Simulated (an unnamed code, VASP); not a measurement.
# Two plane-wave programs on RbCl

```
Rb Cl
1.0
     0.00000    3.30581    3.30581
     3.30581    0.00000    3.30581
     3.30581    3.30581    0.00000
Rb Cl
1 1
Direct
  0.00000 0.00000 0.00000
  0.50000 0.50000 0.50000
```

Alike in both runs: task single point; functional PBE; k mesh 6 × 6 × 6; non-collinear spin, spin-orbit coupling.

```csv
,VASP,unnamed code
version,VASP 6.6.1,unnamed code
potentials or method,"VASP PAW PBE potentials, release 64 (Rb_sv, Cl)","plane waves, PAW"
plane-wave cutoff (eV),500,420
occupations,"gaussian, width 0.01 eV",fixed
valence electrons in the cell,16,16
```

```csv
,VASP,unnamed code,unnamed code less VASP
pressure (GPa),0.6,0.6,0.00
net moment per atom (μB),0.00,0.00,0.000
```

Run times:

- unnamed code: 3.4 s of wall time on 2 threads (processor not recorded), started by `dft run input.yaml --threads 2 --pin off --max-ram 2211MiB --backend cpu --events-out ev --progress --plain --runs-dir out`.

Each time is that of a single run on a shared host, so it is rough. A time includes anything else that the run computed. The unnamed code was a development build. These times show the scale of the cost.
